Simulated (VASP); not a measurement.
## TiN: single point with LDA

Crystal: TiN.

```
Ti N
1.0
     0.00000    2.07317    2.07317
     2.07317    0.00000    2.07317
     2.07317    2.07317    0.00000
Ti N
1 1
Direct
  0.00000 0.00000 0.00000
  0.50000 0.50000 0.50000
```

```json
{"Program": "VASP 6.6.1", "Task": "single point", "Functional": "LDA", "Potentials or basis": "VASP PAW LDA potentials, release 64 (Ti_sv, N)", "Cutoff": "600 eV", "k mesh": "20 × 20 × 20", "Occupations": "gaussian, width 0.1 eV", "Spin": "no spin polarisation"}
```

* Pressure: 7.1 GPa
* Band gap on the k mesh: zero (an odd number of electrons rules out a gap without spin polarisation)

Levels at points of the mesh, in eV from the Fermi level:
| k point | band 6 | band 7 | band 8 | band 9 | band 10 | band 11 | band 12 | band 13 |
| --- | --- | --- | --- | --- | --- | --- | --- | --- |
| (0.00, 0.00, 0.00) | -2.07 | -2.07 | -2.07 | -0.70 | -0.70 | -0.70 | 0.63 | 0.63 |
| (0.50, 0.00, 0.00) | -8.48 | -5.83 | -5.83 | 1.88 | 1.88 | 2.64 | 6.32 | 6.32 |
| (0.50, 0.50, 0.00) | -5.90 | -3.40 | -3.26 | -3.26 | 1.82 | 2.67 | 2.67 | 4.21 |

Wall time 51 s on 1 thread of Intel(R) Xeon(R) Processor (Emerald Rapids), with other jobs on the host, peak memory 0.2 GiB.

Caveat: the cell stands under pressure; an odd number of electrons without spin polarisation forces a metal; a magnetic or distorted state may lie lower.
